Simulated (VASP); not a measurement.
# InGaAs2 (P-4m2) in VASP: single point with r2SCAN

Aim: the single point of InGaAs2 with r2SCAN.

Everything below comes from runs of VASP 6.6.1. Logs are shortened: lines on timing, memory, paths and dates and some standing lists are left out, and cuts for length are marked.

### Step 1. The cell of the first run

The structure is tetragonal, space group P-4m2 (No. 115). The conventional cell has a = 4.156 Å, b = 4.156 Å, c = 11.821 Å, α = 90.00°, β = 90.00°, γ = 90.00°. Within 3.3 Å of Ga (site symmetry 2mm) lie 4 As at 2.48 to 2.49 Å. Within 3.3 Å of As (site symmetry -4m2) lie 4 Ga at 2.49 Å. As (site symmetry 2mm) has 2 Ga at 2.48 Å and 2 In at 2.62 Å within 3.3 Å. Within 3.4 Å of As (site symmetry -4m2) lie 4 In at 2.61 Å. Within 3.4 Å of In (site symmetry 2mm) lie 4 As at 2.61 to 2.62 Å.

### Step 2. Single point, r2SCAN

POSCAR

```
InGaAs2
1.0
    4.1560911221      0.0000000000      0.0000000000
    0.0000000000      4.1560911221      0.0000000000
    0.0000000000      0.0000000000     11.8212247928
Ga As In
2 4 2
Direct
    0.5000000000      0.0000000000      0.8840029024
    0.0000000000      0.5000000000      0.1159970976
    0.5000000000      0.5000000000      0.0000000000
    0.0000000000      0.0000000000      0.2308642526
    0.5000000000      0.5000000000      0.5000000000
    0.0000000000      0.0000000000      0.7691357474
    0.5000000000      0.0000000000      0.3659764391
    0.0000000000      0.5000000000      0.6340235609
```

INCAR.step1

```
SYSTEM = InGaAs2
  PREC = Accurate
  ENCUT = 520
  ISMEAR = -1
  SIGMA = 0.02
  LREAL = .FALSE.
  LASPH = .TRUE.
  NELM = 80
  NBANDS = 46
  GGA = PE
  ALGO = Normal
  EDIFF = 1E-4
  LWAVE = .TRUE.
  LCHARG = .FALSE.
```

INCAR.step2

```
SYSTEM = InGaAs2
  PREC = Accurate
  ENCUT = 520
  EDIFF = 1E-7
  ISMEAR = -1
  SIGMA = 0.02
  LREAL = .FALSE.
  LASPH = .TRUE.
  NELM = 80
  ALGO = Normal
  ISIF = 2
  LWAVE = .FALSE.
  LCHARG = .TRUE.
  METAGGA = R2SCAN
  LMIXTAU = .TRUE.
  LELF = .TRUE.
  LVHAR = .TRUE.
  NBANDS = 46
  ISTART = 1
```

KPOINTS

```
regular mesh
0
G
  6 6 2
  0 0 0
```

Potentials or basis: VASP PAW PBE potentials, release 64 (Ga_d, As, In_d).

The run is started by

```
> cat potpaw_PBE.64/Ga_d/POTCAR potpaw_PBE.64/As/POTCAR potpaw_PBE.64/In_d/POTCAR > POTCAR
> cp INCAR.step1 INCAR
> mpirun -np 1 vasp_std > vasp.out
> cp INCAR.step2 INCAR
> mpirun -np 1 vasp_std > vasp.out
```

OUTCAR:

```text
SYSTEM = InGaAs2
   PREC = Accurate
   ENCUT = 520
   EDIFF = 1E-7
   ISMEAR = -1
   LREAL = .FALSE.
   LASPH = .TRUE.
   NELM = 80
   ISIF = 2
   METAGGA = R2SCAN
   ISTART = 1

 ion  position               nearest neighbor table
   1  0.500  0.000  0.884-   6 2.48   6 2.48   3 2.49   3 2.49
   2  0.000  0.500  0.116-   4 2.48   4 2.48   3 2.49   3 2.49
   3  0.500  0.500  0.000-   1 2.49   2 2.49   1 2.49   2 2.49
   4  0.000  0.000  0.231-   2 2.48   2 2.48   7 2.62   7 2.62
   5  0.500  0.500  0.500-   7 2.61   8 2.61   7 2.61   8 2.61
   6  0.000  0.000  0.769-   1 2.48   1 2.48   8 2.62   8 2.62
   7  0.500  0.000  0.366-   5 2.61   5 2.61   4 2.62   4 2.62
   8  0.000  0.500  0.634-   5 2.61   5 2.61   6 2.62   6 2.62

  LATTYP: Found a simple tetragonal cell.
 ALAT       =     4.1560911221
 C/A-ratio  =     2.8443131889

  Lattice vectors:

 A1 = (   4.1560911221,   0.0000000000,   0.0000000000)
 A2 = (   0.0000000000,   4.1560911221,   0.0000000000)
 A3 = (   0.0000000000,   0.0000000000,  11.8212247928)

Analysis of symmetry for initial positions (statically):
=====================================================================
 Subroutine PRICEL returns:
 Original cell was already a primitive cell.

 Routine SETGRP: Setting up the symmetry group for a
 simple tetragonal supercell.

 Subroutine GETGRP returns: Found  8 space group operations
 (whereof  8 operations were pure point group operations)
 out of a pool of 16 trial point group operations.

The static configuration has the point symmetry D_2d.

Analysis of symmetry for dynamics (positions and initial velocities):
=====================================================================
 Subroutine PRICEL returns:
 Original cell was already a primitive cell.

 Routine SETGRP: Setting up the symmetry group for a
 simple tetragonal supercell.

 Subroutine GETGRP returns: Found  8 space group operations
 (whereof  8 operations were pure point group operations)
 out of a pool of 16 trial point group operations.

The dynamic configuration has the point symmetry D_2d.

 Subroutine INISYM returns: Found  8 space group operations
 (whereof  8 operations are pure point group operations),
 and found     1 'primitive' translations

----------------------------------------------------------------------------------------

                                     Primitive cell

  volume of cell :     204.1891

  direct lattice vectors                    reciprocal lattice vectors
     4.156091122  0.000000000  0.000000000     0.240610701  0.000000000  0.000000000
     0.000000000  4.156091122  0.000000000     0.000000000  0.240610701  0.000000000
     0.000000000  0.000000000 11.821224793     0.000000000  0.000000000  0.084593603

  length of vectors
     4.156091122  4.156091122 11.821224793     0.240610701  0.240610701  0.084593603

  position of ions in fractional coordinates (direct lattice)
     0.500000000  0.000000000  0.884002902
     0.000000000  0.500000000  0.115997098
     0.500000000  0.500000000  0.000000000
     0.000000000  0.000000000  0.230864253
     0.500000000  0.500000000  0.500000000
     0.000000000  0.000000000  0.769135747
     0.500000000  0.000000000  0.365976439
     0.000000000  0.500000000  0.634023561

  ion indices of the primitive-cell ions
   primitive index   ion index
                 1           1
                 2           2
                 3           3
                 4           4
                 5           5
                 6           6
                 7           7
                 8           8

----------------------------------------------------------------------------------------

 KPOINTS: regular mesh

Automatic generation of k-mesh.
 Grid dimensions read from file:
 generate k-points for:    6    6    2

 Generating k-lattice:

  Cartesian coordinates                     Fractional coordinates (reciprocal lattice)
     0.040101784  0.000000000  0.000000000     0.166666667  0.000000000  0.000000000
     0.000000000  0.040101784  0.000000000     0.000000000  0.166666667  0.000000000
     0.000000000  0.000000000  0.042296802     0.000000000  0.000000000  0.500000000

  Length of vectors
     0.040101784  0.040101784  0.042296802

  Shift w.r.t. Gamma in fractional coordinates (k-lattice)
     0.000000000  0.000000000  0.000000000

 Subroutine IBZKPT returns following result:
 ===========================================

 Found     20 irreducible k-points:

 Following reciprocal coordinates:
            Coordinates               Weight
  0.000000  0.000000  0.000000      1.000000
  0.166667  0.000000  0.000000      4.000000
  0.333333  0.000000  0.000000      4.000000
  0.500000  0.000000  0.000000      2.000000
  0.166667  0.166667  0.000000      4.000000
  0.333333  0.166667  0.000000      8.000000
[... 12 lines left out ...]
  0.500000  0.333333  0.500000      4.000000
  0.500000  0.500000  0.500000      1.000000
   k-points           NKPTS =     20   k-points in BZ     NKDIM =     20   number of bands    NBANDS=     46
   number of dos      NEDOS =    301   number of ions     NIONS =      8
   total plane-waves  NPLWV =  92160
   dimension x,y,z NGX =    32 NGY =   32 NGZ =   90
   dimension x,y,z NGXF=    64 NGYF=   64 NGZF=  180
   ions per type =               2   4   2
   NGX,Y,Z   is equivalent  to a cutoff of  12.80, 12.80, 12.66 a.u.
   NGXF,Y,Z  is equivalent  to a cutoff of  25.60, 25.60, 25.31 a.u.
 SYSTEM =  InGaAs2
   PREC   = accura    normal or accurate (medium, high low for compatibility)
   ISTART =      1    job   : 0-new  1-cont  2-samecut
   ICHARG =      0    charge: 1-file 2-atom 10-const
   ISPIN  =      1    spin polarized calculation?
   LNONCOLLINEAR =      F non collinear calculations
   LSORBIT =      F    spin-orbit coupling
   LASPH  =      T    aspherical Exc in radial PAW
   ENCUT  =  520.0 eV  38.22 Ry    6.18 a.u.   7.73  7.73 21.98*2*pi/ulx,y,z
   NELM   =     80;   NELMIN=  2; NELMDL=  0     # of ELM steps
   EDIFF  = 0.1E-06   stopping-criterion for ELM
   LREAL  =      F    real-space projection
   EDIFFG = 0.1E-05   stopping-criterion for IOM
   NSW    =      0    number of steps for IOM
   IBRION =     -1    ionic relax: 0-MD 1-quasi-New 2-CG
   NFREE  =      0    steps in history (QN), initial steepest desc. (CG)
   ISIF   =      2    stress and relaxation
   ISYM   =      2    0-nonsym 1-usesym 2-fastsym
   POTIM  = 0.5000    time-step for ionic-motion
   TEBEG  =    0.0;   TEEND  =   0.0 temperature during run
   PSTRESS=    0.0 pullay stress
   NELECT =      72.0000    total number of electrons
   NUPDOWN=      -1.0000    fix difference up-down
   EMIN   =  10.00;   EMAX   =-10.00  energy-range for DOS
   EFERMI =   0.00;   METHOD = LEGACY
   ISMEAR =    -1;   SIGMA  =   0.02  broadening in eV -4-tet -1-fermi 0-gaus
   EFERMI_NEDOS =   21; number of points for ismear=-14 and -15
   IALGO  =     38    algorithm
   IMIX   =      4    mixing-type and parameters
     AMIX     =   0.40;   BMIX     =  1.00
     AMIX_MAG =   1.60;   BMIX_MAG =  1.00
  volume/ion in A,a.u.               =      25.52       172.24
  Fermi-wavevector in a.u.,A,eV,Ry     =   1.156578  2.185615 18.200131  1.337672
  Thomas-Fermi vector in A             =   2.293197
   LORBIT       =      0    0 simple, 1 ext, 2 COOP (PROOUT), +10 PAW based schemes
   METAGGA = R2SCAN    functional components
   LHFCALC =     F    Hartree Fock is set to
   AEXX    =    0.0000 exact exchange contribution
   IVDW    =     0    specifies the selected vdW correction
   LEPSILON=     F    determine dielectric tensor
   LRPA    =     F    only Hartree local field effects (RPA)
 non-spin polarized calculation
  energy-cutoff  :      520.00
  volume of cell :      204.19
 maximum number of plane-waves:      5520
 NGX is ok and might be reduce to    32
   NGX = 15   NGY = 15   NGZ = 43

 number of electron      71.9999975 magnetization

 Free energy of the ion-electron system (eV)
  ---------------------------------------------------
  ext. energy  EPLUGINS =         0.00000000
  ---------------------------------------------------
  free energy    TOTEN  =      -130.02396937 eV

  energy without entropy =     -130.02396568  energy(sigma->0) =     -130.02396752

 E-fermi :   4.0831     XC(G=0):  -9.8588

 val. band max:        3.9100700556   @ k =   0.0000   0.0000   0.0000
 cond. band min:       4.2419046352   @ k =   0.0000   0.0000   0.0000
 fundamental gap:      0.3318345797
 Fermi energy:         4.0830520419

 k-point     1 :       0.0000    0.0000    0.0000
  band No.  band energies     occupation
      1     -11.4556      2.00000
      2     -11.4013      2.00000
      3     -11.3709      2.00000
      4     -11.3709      2.00000
      5     -11.3470      2.00000
      6     -11.3470      2.00000
[... 38 lines left out ...]
     45       8.0318      0.00000
     46       8.0861      0.00000

 k-point     2 :       0.1667    0.0000    0.0000
  band No.  band energies     occupation
      1     -11.4519      2.00000
      2     -11.4025      2.00000
      3     -11.3799      2.00000
      4     -11.3692      2.00000
      5     -11.3496      2.00000
      6     -11.3487      2.00000
[... 38 lines left out ...]
     45       8.2280      0.00000
     46       8.8465      0.00000

 k-point     3 :       0.3333    0.0000    0.0000
  band No.  band energies     occupation
      1     -11.4459      2.00000
      2     -11.4126      2.00000
      3     -11.3925      2.00000
      4     -11.3650      2.00000
      5     -11.3529      2.00000
      6     -11.3502      2.00000
[... 38 lines left out ...]
     45       9.2907      0.00000
     46       9.3499      0.00000

 k-point     4 :       0.5000    0.0000    0.0000
  band No.  band energies     occupation
      1     -11.4433      2.00000
      2     -11.4210      2.00000
      3     -11.3965      2.00000
      4     -11.3608      2.00000
      5     -11.3571      2.00000
      6     -11.3492      2.00000
[... 724 lines left out ...]
     45       9.7174      0.00000
     46       9.8917      0.00000

 k-point    19 :       0.5000    0.3333    0.5000
  band No.  band energies     occupation
      1     -11.4620      2.00000
      2     -11.4284      2.00000
      3     -11.4173      2.00000
      4     -11.3414      2.00000
      5     -11.3390      2.00000
      6     -11.3356      2.00000
[... 38 lines left out ...]
     45      10.6395      0.00000
     46      10.7796      0.00000

 k-point    20 :       0.5000    0.5000    0.5000
  band No.  band energies     occupation
      1     -11.4680      2.00000
      2     -11.4333      2.00000
      3     -11.4220      2.00000
      4     -11.3368      2.00000
      5     -11.3317      2.00000
      6     -11.3317      2.00000
[... 38 lines left out ...]
     45      11.7054      0.00000
     46      11.9733      0.00000

------------------------ aborting loop because EDIFF is reached ----------------------------------------

  FORCE on cell =-STRESS in cart. coord.  units (eV):
  Direction    XX          YY          ZZ          XY          YZ          ZX
  --------------------------------------------------------------------------------------
  -------------------------------------------------------------------------------------
  Total        0.0797035      0.0797035      0.0817876      0.0000000      0.0000000     -0.0000000
  in kB        0.6253962      0.6253962      0.6417497      0.0000000      0.0000000     -0.0000000
  external PRESSURE =       0.6308474 kB  Pullay stress =       0.0000000 kB

 VOLUME and BASIS-vectors are now :
 -----------------------------------------------------------------------------
  energy-cutoff  :      520.00
  volume of cell :      204.19
      direct lattice vectors                 reciprocal lattice vectors
     4.156091122  0.000000000  0.000000000     0.240610701  0.000000000  0.000000000
     0.000000000  4.156091122  0.000000000     0.000000000  0.240610701  0.000000000
     0.000000000  0.000000000 11.821224793     0.000000000  0.000000000  0.084593603

 POSITION                                       TOTAL-FORCE (eV/Angst)
 -----------------------------------------------------------------------------------
      2.07805      0.00000     10.45000        -0.000000      0.000000      0.000776
      0.00000      2.07805      1.37123         0.000000      0.000000     -0.000776
      2.07805      2.07805      0.00000         0.000000     -0.000000      0.000000
      0.00000      0.00000      2.72910         0.000000      0.000000      0.006375
      2.07805      2.07805      5.91061         0.000000      0.000000      0.000000
      0.00000      0.00000      9.09213         0.000000      0.000000     -0.006375
      2.07805      0.00000      4.32629         0.000000      0.000000     -0.001275
      0.00000      2.07805      7.49494         0.000000      0.000000      0.001275
 -----------------------------------------------------------------------------------
    total drift:                                0.000000      0.000000     -0.000000

  FREE ENERGIE OF THE ION-ELECTRON SYSTEM (eV)
  ---------------------------------------------------
  free  energy   TOTEN  =      -130.0239693650 eV

  energy  without entropy=     -130.0239656834  energy(sigma->0) =     -130.02396752
```

It took 12 min on 1 thread of AMD EPYC 9R45 (Zen 5), shared host; peak memory 0.38 GiB.

What came out:

```yaml
Free_energy: -130.0240 eV
Pressure: 0.1 GPa
Largest_force: 0.006 eV/Å
Band_gap_on_the_k_mesh: 0.33 eV, direct
```

Forces in eV/Å, atoms in the order of the input:
```
Ga   0.000  0.000  0.001
Ga   0.000  0.000 -0.001
As   0.000  0.000  0.000
As   0.000  0.000  0.006
As   0.000  0.000  0.000
As   0.000  0.000 -0.006
In   0.000  0.000 -0.001
In   0.000  0.000  0.001
```

Levels at points of the mesh, in eV from the valence-band top:
```tsv
k point	band 33	band 34	band 35	band 36	band 37	band 38	band 39	band 40
(0.00, 0.00, 0.00)	-1.46	-0.12	0.00	0.00	0.33	1.64	1.71	2.54
(0.50, 0.00, 0.00)	-1.13	-1.11	-0.83	-0.78	1.12	1.14	2.91	2.93
(0.50, 0.50, 0.00)	-2.56	-2.55	-2.54	-2.54	1.76	1.77	2.10	2.10
(0.00, 0.00, 0.50)	-0.77	-0.77	-0.42	-0.42	1.54	1.60	2.23	2.29
(0.50, 0.00, 0.50)	-1.52	-1.50	-0.83	-0.78	1.89	1.92	2.44	2.50
(0.50, 0.50, 0.50)	-2.81	-2.81	-2.80	-2.80	2.66	2.72	2.80	2.89
```

Caveat: the PAW data sets were made with another functional, which shifts forces and pressure a little; spin-orbit coupling is left out, which moves the levels of the heavy elements.
